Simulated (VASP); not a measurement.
# Rb2ZrH4 (Amm2) in VASP: single point with PBE

Aim: the single point of Rb2ZrH4 with PBE.

All numbers are computed with VASP 6.6.1; they aren't measurements. Logs are shortened: lines on timing, memory, paths and dates and some standing lists are left out, and cuts for length are marked.

### Step 1. The cell of the first run

Symmetry: Amm2, No. 38, orthorhombic system. The conventional cell has a = 3.530 Å, b = 3.504 Å, c = 21.232 Å, α = 90.00°, β = 90.00°, γ = 90.00°. Rb (site symmetry mm2) has 8 H at 2.86 to 3.14 Å and 4 Rb at 3.50 to 3.53 Å and 1 Zr at 3.62 Å within 3.8 Å. Within 3.7 Å of Rb (site symmetry mm2) lie 6 H at 2.80 to 2.92 Å and 4 Rb at 3.50 to 3.53 Å. Zr (site symmetry mm2) has 5 H at 1.96 to 2.04 Å within 2.6 Å. Within 2.6 Å of H (site symmetry mm2) lie 1 Zr at 1.96 Å. Within 3.8 Å of H (site symmetry mm2) lie 6 Rb at 2.86 to 2.92 Å and 4 H at 3.50 to 3.53 Å. H (site symmetry mm2) has 2 Zr at 2.04 Å and 4 H at 2.49 Å within 2.7 Å. H (site symmetry mm2) has 2 Zr at 2.04 Å and 4 H at 2.49 Å within 2.7 Å.

The cell was generated, and may not be a known phase.

### Step 2. Single point, PBE

File INCAR:

```
PREC = Accurate ; ENCUT = 500
EDIFF = 1E-6 ; ISMEAR = 0
SIGMA = 0.15 ; LREAL = F
LASPH = T ; NELM = 120
ALGO = Normal ; ISIF = 2
LWAVE = F ; LCHARG = F
GGA = PE ; NBANDS = 26
GGA_COMPAT = F
```

File KPOINTS:

```
Automatic mesh
0
Gamma
  3 3 3
```

File POSCAR:

```
Rb2ZrH4
1.0
    3.5302640310      0.0000000000      0.0000000000
    0.0000000000      1.7522467785     10.6160375785
    0.0000000000     -1.7522467785     10.6160375785
Rb Zr H
2 1 4
Direct
    0.5000000000      0.8744411891      0.8744411891
    0.0000000000      0.0504565374      0.0504565374
    0.5000000000      0.7037107229      0.7037107229
    0.5000000000      0.6115054096      0.6115054096
    0.0000000000      0.4407307528      0.4407307528
    0.5000000000      0.2532026491      0.2532026491
    0.0000000000      0.7519567091      0.7519567091
```

Potentials or basis: VASP PAW PBE potentials, release 64 (Rb_sv, Zr_sv, H).

Run with:

```console
cat potpaw_PBE.64/Rb_sv/POTCAR potpaw_PBE.64/Zr_sv/POTCAR potpaw_PBE.64/H/POTCAR > POTCAR
mpirun -np 1 vasp_std > vasp.out
```

OUTCAR:

```text
PREC = Accurate
   ENCUT = 500
   EDIFF = 1E-6
   ISMEAR = 0
   LREAL = F
   LASPH = T
   NELM = 120
   ISIF = 2
   GGA = PE

 ion  position               nearest neighbor table
   1  0.500  0.874  0.874-   5 2.86   5 2.86   5 2.86   5 2.86   6 3.11   6 3.11   7 3.14   7 3.14
                             3 3.62   2 4.13   2 4.13   2 5.42   2 5.42   2 5.42   2 5.42
   2  0.000  0.050  0.050-   4 2.80   4 2.80   4 2.80   4 2.80   5 2.92   5 2.92   3 4.10   3 4.10
                             3 4.10   3 4.10   1 4.13   1 4.13   1 5.42   1 5.42   1 5.42   1 5.42
   3  0.500  0.704  0.704-   4 1.96   7 2.04   7 2.04   6 2.04   6 2.04   1 3.62   2 4.10   2 4.10
                             2 4.10   2 4.10
   4  0.500  0.612  0.612-   3 1.96   2 2.80   2 2.80   2 2.80   2 2.80
   5  0.000  0.441  0.441-   1 2.86   1 2.86   1 2.86   1 2.86   2 2.92   2 2.92
   6  0.500  0.253  0.253-   3 2.04   3 2.04   1 3.11   1 3.11
   7  0.000  0.752  0.752-   3 2.04   3 2.04   1 3.14   1 3.14

  LATTYP: Found a base centered orthorhombic cell.
 ALAT       =     3.5044935570
 B/A-ratio  =     6.0585288036
 C/A-ratio  =     1.0073535515

  Lattice vectors:

 A1 = (   0.0000000000,   1.7522467785, -10.6160375785)
 A2 = (   0.0000000000,   1.7522467785,  10.6160375785)
 A3 = (   3.5302640310,   0.0000000000,   0.0000000000)

Analysis of symmetry for initial positions (statically):
=====================================================================
 Subroutine PRICEL returns:
 Original cell was already a primitive cell.

 Routine SETGRP: Setting up the symmetry group for a
 base centered orthorhombic supercell.

 Subroutine GETGRP returns: Found  4 space group operations
 (whereof  4 operations were pure point group operations)
 out of a pool of  8 trial point group operations.

The static configuration has the point symmetry C_2v.

Analysis of symmetry for dynamics (positions and initial velocities):
=====================================================================
 Subroutine PRICEL returns:
 Original cell was already a primitive cell.

 Routine SETGRP: Setting up the symmetry group for a
 base centered orthorhombic supercell.

 Subroutine GETGRP returns: Found  4 space group operations
 (whereof  4 operations were pure point group operations)
 out of a pool of  8 trial point group operations.

The dynamic configuration has the point symmetry C_2v.

 Subroutine INISYM returns: Found  4 space group operations
 (whereof  4 operations are pure point group operations),
 and found     1 'primitive' translations

----------------------------------------------------------------------------------------

                                     Primitive cell

  volume of cell :     131.3394

  direct lattice vectors                    reciprocal lattice vectors
     3.530264031  0.000000000  0.000000000     0.283264932  0.000000000  0.000000000
     0.000000000  1.752246778 10.616037579     0.000000000  0.285347935  0.047098552
     0.000000000 -1.752246778 10.616037579     0.000000000 -0.285347935  0.047098552

  length of vectors
     3.530264031 10.759675768 10.759675768     0.283264932  0.289208779  0.289208779

  position of ions in fractional coordinates (direct lattice)
     0.500000000  0.874441189  0.874441189
     0.000000000  0.050456537  0.050456537
     0.500000000  0.703710723  0.703710723
     0.500000000  0.611505410  0.611505410
     0.000000000  0.440730753  0.440730753
     0.500000000  0.253202649  0.253202649
     0.000000000  0.751956709  0.751956709

  ion indices of the primitive-cell ions
   primitive index   ion index
                 1           1
                 2           2
                 3           3
                 4           4
                 5           5
                 6           6
                 7           7

----------------------------------------------------------------------------------------

 KPOINTS: Automatic mesh

Automatic generation of k-mesh.
 Grid dimensions read from file:
 generate k-points for:    3    3    3

 Generating k-lattice:

  Cartesian coordinates                     Fractional coordinates (reciprocal lattice)
     0.094421644  0.000000000  0.000000000     0.333333333  0.000000000  0.000000000
     0.000000000  0.095115978  0.015699517     0.000000000  0.333333333  0.000000000
     0.000000000 -0.095115978  0.015699517     0.000000000  0.000000000  0.333333333

  Length of vectors
     0.094421644  0.096402926  0.096402926

  Shift w.r.t. Gamma in fractional coordinates (k-lattice)
     0.000000000  0.000000000  0.000000000

 Subroutine IBZKPT returns following result:
 ===========================================

 Found      8 irreducible k-points:

 Following reciprocal coordinates:
            Coordinates               Weight
  0.000000  0.000000  0.000000      1.000000
  0.333333  0.000000  0.000000      2.000000
  0.000000  0.333333  0.000000      4.000000
  0.333333  0.333333  0.000000      8.000000
  0.000000  0.333333  0.333333      2.000000
  0.333333  0.333333  0.333333      4.000000
  0.000000 -0.333333  0.333333      2.000000
  0.333333 -0.333333  0.333333      4.000000
   k-points           NKPTS =      8   k-points in BZ     NKDIM =      8   number of bands    NBANDS=     26
   number of dos      NEDOS =    301   number of ions     NIONS =      7
   total plane-waves  NPLWV = 179200
   dimension x,y,z NGX =    28 NGY =   80 NGZ =   80
   dimension x,y,z NGXF=    56 NGYF=  160 NGZF=  160
   ions per type =               2   1   4
   NGX,Y,Z   is equivalent  to a cutoff of  13.19, 12.36, 12.36 a.u.
   NGXF,Y,Z  is equivalent  to a cutoff of  26.37, 24.72, 24.72 a.u.
 SYSTEM =  unknown system
   PREC   = accura    normal or accurate (medium, high low for compatibility)
   ISTART =      0    job   : 0-new  1-cont  2-samecut
   ICHARG =      2    charge: 1-file 2-atom 10-const
   ISPIN  =      1    spin polarized calculation?
   LNONCOLLINEAR =      F non collinear calculations
   LSORBIT =      F    spin-orbit coupling
   LASPH  =      T    aspherical Exc in radial PAW
   ENCUT  =  500.0 eV  36.75 Ry    6.06 a.u.   6.44 19.62 19.62*2*pi/ulx,y,z
   NELM   =    120;   NELMIN=  2; NELMDL= -5     # of ELM steps
   EDIFF  = 0.1E-05   stopping-criterion for ELM
   LREAL  =      F    real-space projection
   EDIFFG = 0.1E-04   stopping-criterion for IOM
   NSW    =      0    number of steps for IOM
   IBRION =     -1    ionic relax: 0-MD 1-quasi-New 2-CG
   NFREE  =      0    steps in history (QN), initial steepest desc. (CG)
   ISIF   =      2    stress and relaxation
   ISYM   =      2    0-nonsym 1-usesym 2-fastsym
   POTIM  = 0.5000    time-step for ionic-motion
   TEBEG  =    0.0;   TEEND  =   0.0 temperature during run
   PSTRESS=    0.0 pullay stress
   NELECT =      34.0000    total number of electrons
   NUPDOWN=      -1.0000    fix difference up-down
   EMIN   =  10.00;   EMAX   =-10.00  energy-range for DOS
   EFERMI =   0.00;   METHOD = LEGACY
   ISMEAR =     0;   SIGMA  =   0.15  broadening in eV -4-tet -1-fermi 0-gaus
   EFERMI_NEDOS =   21; number of points for ismear=-14 and -15
   IALGO  =     38    algorithm
   IMIX   =      4    mixing-type and parameters
     AMIX     =   0.40;   BMIX     =  1.00
     AMIX_MAG =   1.60;   BMIX_MAG =  1.00
  volume/ion in A,a.u.               =      18.76       126.62
  Fermi-wavevector in a.u.,A,eV,Ry     =   1.043365  1.971674 14.811439  1.088610
  Thomas-Fermi vector in A             =   2.178071
   LORBIT       =      0    0 simple, 1 ext, 2 COOP (PROOUT), +10 PAW based schemes
   GGA     = PE    functional components
   LHFCALC =     F    Hartree Fock is set to
   AEXX    =    0.0000 exact exchange contribution
   IVDW    =     0    specifies the selected vdW correction
   LEPSILON=     F    determine dielectric tensor
   LRPA    =     F    only Hartree local field effects (RPA)
 non-spin polarized calculation
 Gauss-broadening in eV      SIGMA  =   0.15
  energy-cutoff  :      500.00
  volume of cell :      131.34
 maximum number of plane-waves:      3361
 NGX is ok and might be reduce to    28
   NGX = 13   NGY = 39   NGZ = 39

 number of electron      34.0000002 magnetization

 Free energy of the ion-electron system (eV)
  ---------------------------------------------------
  ext. energy  EPLUGINS =         0.00000000
  ---------------------------------------------------
  free energy    TOTEN  =       -24.21444460 eV

  energy without entropy =      -24.21434268  energy(sigma->0) =      -24.21439364

 E-fermi :   2.6911     XC(G=0):  -8.2322

 val. band max:        2.3123664516   @ k =   0.0000   0.3333   0.0000
 cond. band min:       3.0457528690   @ k =   0.3333   0.0000   0.0000
 fundamental gap:      0.7333864174
 Fermi energy:         2.6910991474

 k-point     1 :       0.0000    0.0000    0.0000
  band No.  band energies     occupation
      1     -46.9447      2.00000
      2     -25.9239      2.00000
      3     -25.7254      2.00000
      4     -25.0068      2.00000
      5     -24.8175      2.00000
      6     -24.8080      2.00000
[... 18 lines left out ...]
     25       7.1630      0.00000
     26       7.5240      0.00000

 k-point     2 :       0.3333    0.0000    0.0000
  band No.  band energies     occupation
      1     -46.9338      2.00000
      2     -25.8441      2.00000
      3     -25.6426      2.00000
      4     -24.9936      2.00000
      5     -24.9775      2.00000
      6     -24.7962      2.00000
[... 18 lines left out ...]
     25       7.0640      0.00000
     26       8.6285      0.00000

 k-point     3 :       0.0000    0.3333    0.0000
  band No.  band energies     occupation
      1     -46.9328      2.00000
      2     -25.8387      2.00000
      3     -25.6379      2.00000
      4     -24.9935      2.00000
      5     -24.9771      2.00000
      6     -24.8046      2.00000
[... 108 lines left out ...]
 k-point     7 :       0.0000   -0.3333    0.3333
  band No.  band energies     occupation
      1     -46.9328      2.00000
      2     -25.8387      2.00000
      3     -25.6379      2.00000
      4     -24.9935      2.00000
      5     -24.9771      2.00000
      6     -24.8046      2.00000
[... 18 lines left out ...]
     25       7.0820      0.00000
     26       7.5071      0.00000

 k-point     8 :       0.3333   -0.3333    0.3333
  band No.  band energies     occupation
      1     -46.9220      2.00000
      2     -25.7622      2.00000
      3     -25.5590      2.00000
      4     -24.9794      2.00000
      5     -24.9684      2.00000
      6     -24.9563      2.00000
[... 18 lines left out ...]
     25       7.3653      0.00000
     26       7.6170      0.00000

------------------------ aborting loop because EDIFF is reached ----------------------------------------

  FORCE on cell =-STRESS in cart. coord.  units (eV):
  Direction    XX          YY          ZZ          XY          YZ          ZX
  --------------------------------------------------------------------------------------
  -------------------------------------------------------------------------------------
  Total       -0.1856738     -0.1172310     -0.1490838      0.0000000      0.0000000      0.0000000
  in kB       -2.2649900     -1.4300732     -1.8186370      0.0000000      0.0000000      0.0000000
  external PRESSURE =      -1.8379000 kB  Pullay stress =       0.0000000 kB

 VOLUME and BASIS-vectors are now :
 -----------------------------------------------------------------------------
  energy-cutoff  :      500.00
  volume of cell :      131.34
      direct lattice vectors                 reciprocal lattice vectors
     3.530264031  0.000000000  0.000000000     0.283264932  0.000000000  0.000000000
     0.000000000  1.752246778 10.616037579     0.000000000  0.285347935  0.047098552
     0.000000000 -1.752246778 10.616037579     0.000000000 -0.285347935  0.047098552

 POSITION                                       TOTAL-FORCE (eV/Angst)
 -----------------------------------------------------------------------------------
      1.76513      0.00000     18.56620         0.000000      0.000000      0.003470
      0.00000      0.00000      1.07130         0.000000      0.000000      0.000648
      1.76513      0.00000     14.94124         0.000000      0.000000      0.045015
      1.76513      0.00000     12.98353         0.000000      0.000000      0.017314
      0.00000      0.00000      9.35763         0.000000      0.000000     -0.035702
      1.76513      0.00000      5.37602         0.000000      0.000000     -0.017427
      0.00000      0.00000     15.96560         0.000000      0.000000     -0.013319
 -----------------------------------------------------------------------------------
    total drift:                                0.000000     -0.000000     -0.000138

  FREE ENERGIE OF THE ION-ELECTRON SYSTEM (eV)
  ---------------------------------------------------
  free  energy   TOTEN  =       -24.2144445962 eV

  energy  without entropy=      -24.2143426847  energy(sigma->0) =      -24.21439364
```

Wall time 71 s (1 thread of Intel Xeon 8481C, shared host); peak memory 0.39 GiB.

Results:

```yaml
Free_energy: -24.2144 eV
Pressure: -0.2 GPa
Largest_force: 0.045 eV/Å
Band_gap_on_the_k_mesh: 0.73 eV (least direct gap 0.76 eV)
```

Forces in eV/Å, atoms in the order of the input:
```
Rb   0.000  0.000  0.003
Rb   0.000  0.000  0.001
Zr   0.000  0.000  0.045
H    0.000  0.000  0.017
H    0.000  0.000 -0.036
H    0.000  0.000 -0.017
H    0.000  0.000 -0.013
```

Levels at points of the mesh, in eV from the valence-band top:
```
           k point  band 15  band 16  band 17  band 18  band 19  band 20
(0.00, 0.00, 0.00)    -3.33    -3.11    -0.56     1.59     1.83     1.87
```

Caveat: the k points lie up to 0.61 Å⁻¹ apart. A k mesh can miss the band edges.
